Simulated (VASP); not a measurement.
Si33C31 (a cell with a defect), 64 atoms in the cell. The cell holds a defect, 64 atoms: a = 8.714 Å, b = 8.714 Å, c = 8.714 Å, α = 90.00°, β = 90.00°, γ = 90.00°. 

| Quantity | Value |
| --- | --- |
| Program | VASP 6.6.1 |
| Task | single point |
| Functional | PBEsol |
| Potentials or basis | VASP PAW PBE potentials, release 64 (Si, C) |
| Cutoff | 520 eV |
| k mesh | 1 × 1 × 1 |
| Occupations | fermi-dirac, width 0.05 eV |
| Spin | no spin polarisation |
| Dipole correction | no |
| Further INCAR settings | LREAL = Auto; ALGO = Normal; EDIFF = 1e-06; NBANDS = 166 |

Potentials or basis: VASP PAW PBE potentials, release 64 (Si, C).

Command:

```sh
$ cat potpaw_PBE.64/Si/POTCAR potpaw_PBE.64/C/POTCAR > POTCAR
$ mpirun -np 1 vasp_gam > vasp.out
```

Hardware: 1 thread of AMD EPYC (Zen 3), with other jobs on the host.

Question: Estimate the wall time of this run.

Answer: Wall time 3.7 min on 1 thread of AMD EPYC (Zen 3), on a shared host, peak memory 0.62 GiB. Counts: scf iterations 15, k points 1.
